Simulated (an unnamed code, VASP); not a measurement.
**Two plane-wave programs on AsRu**

```xyz
2
Lattice="0.0000 2.6852 2.6852 2.6852 0.0000 2.6852 2.6852 2.6852 0.0000" Properties=species:S:1:pos:R:3 pbc="T T T"
Ru    0.0000    0.0000    0.0000
As    1.3426    1.3426    1.3426
```

Alike in both runs: task single point; functional PBE; k mesh 8 × 8 × 8; occupations gaussian, width 0.05 eV; no spin polarisation.

|  | VASP | unnamed code |
| --- | --- | --- |
| version | VASP 6.6.1 | unnamed code |
| potentials or method | VASP PAW PBE potentials, release 64 (Ru_pv, As) | scalar-relativistic, plane waves, PAW |
| plane-wave cutoff (eV) | 500 | 420 |
| valence electrons in the cell | 19 | 31 |

|  | VASP | unnamed code | unnamed code less VASP |
| --- | --- | --- | --- |
| gap on the k mesh at the Fermi level (eV) | none | none | - |
| pressure (GPa) | 8.3 | 8.0 | -0.32 |

A gap of «none» marks a metal or a gap that the smearing closes. VASP's potentials hold 19 valence electrons a cell and the unnamed code's 31, so a difference there can come from the potentials and not from the codes.

Time and hardware:

- unnamed code: 1.3 s of wall time on 2 threads of an Arm Neoverse V1, started by `dft run input.yaml --threads 2 --pin off --max-ram 2662MiB --backend cpu --events-out ev --progress --plain --runs-dir out`.

Each run was timed once on a shared host, so it is rough. A run may also have computed things that aren't shown. The unnamed code was a development build. These times show the scale of the cost.
